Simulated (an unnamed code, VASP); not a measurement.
# Two plane-wave programs on PbF2

```
Pb F
1.0
     0.00000    2.98027    2.98027
     2.98027    0.00000    2.98027
     2.98027    2.98027    0.00000
Pb F
1 2
Direct
  0.00000 0.00000 0.00000
  0.25000 0.25000 0.25000
  0.75000 0.75000 0.75000
```

Change from the starting cell: hydrostatic strain +1.2%.

Alike in both runs: task single point; functional r2SCAN; k mesh 8 × 8 × 8; no spin polarisation.

|  | VASP | unnamed code |
| --- | --- | --- |
| version | VASP 6.6.1 | unnamed code |
| potentials or method | VASP PAW PBE potentials, release 64 (Pb_d, F) | plane waves, PAW |
| plane-wave cutoff (eV) | 660 | 500 |
| occupations | gaussian, width 0.01 eV | fixed |
| valence electrons in the cell | 28 | 28 |

```csv
,VASP,unnamed code,unnamed code less VASP
gap on the k mesh at the Fermi level (eV),4.94,4.94,-0.003
pressure (GPa),-1.6,-1.5,+0.16
```

VASP's potentials were made for PBE, not for r2SCAN.

Neither program's run includes spin-orbit coupling.

Time and hardware:

|  | VASP | unnamed code |
| --- | --- | --- |
| wall time | not given | 1.6 s |
| run on | 1 core | 4 threads |
| processor | Intel Xeon Platinum 8488C (Sapphire Rapids) | Arm Neoverse V2 |
| launch command | `mpirun -np 1 vasp_std > vasp.out` | `dft run input.yaml --threads 4 --pin off --max-ram 5529MiB --backend cpu --events-out ev --progress --plain --runs-dir out` |

Each time is that of a single run on a shared host, so it is rough. A run may also have computed things that aren't shown. The unnamed code was a development build.
